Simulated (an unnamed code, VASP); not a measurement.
## Nb2C in VASP and in the unnamed code

```xyz
3
Lattice="3.0108 0.0000 0.0000 0.0000 3.0108 0.0000 0.0000 0.0000 5.5738" Properties=species:S:1:pos:R:3 pbc="T T T"
Nb    1.5054    1.5054    2.7869
Nb    1.5054    1.5054    0.0000
C     0.0000    0.0000    2.7869
```

Alike in both runs: functional PBE; k mesh 16 × 16 × 8; occupations gaussian, width 0.1 eV; collinear spin.

The unnamed code relaxed the structure, and its values are those at the end. VASP's run is a single point on that final structure, the one shown.

|  | VASP | unnamed code |
| --- | --- | --- |
| version | VASP 6.6.1 | unnamed code |
| potentials or method | VASP PAW PBE potentials, release 64 (Nb_sv, C), cutoff 600 eV | scalar-relativistic, plane waves, PAW |
| valence electrons in the cell | 30 | 30 |

VASP gave:

```
gap on the k mesh at the Fermi level (eV) : none
pressure (GPa)                            : -0.3
net moment per atom (μB)                  : 0.00
```

Question: Estimate the unnamed code's values.

Answer: gap on the k mesh at the Fermi level (eV): none; pressure (GPa): 0.0; net moment per atom (μB): 0.00.

A gap of «none» marks a metal or a gap that the smearing closes. The unnamed code's warnings: seeded moment not kept.

Time and hardware:

|  | VASP | unnamed code |
| --- | --- | --- |
| wall time | not given | 115 s |
| run on | 1 core | 1 thread |
| processor | Intel Xeon 6975P-C | Arm Neoverse V2 |
| launch command | `mpirun -np 1 vasp_std > vasp.out` | `dft run input.yaml --threads 1 --pin off --max-ram 2560MiB --backend cpu --events-out ev --progress --plain --runs-dir out` |

Each time is that of a single run on a shared host, so it is rough. The unnamed code's time covers its whole relaxation, of 4 steps. The unnamed code was a development build. These times show the scale of the cost.
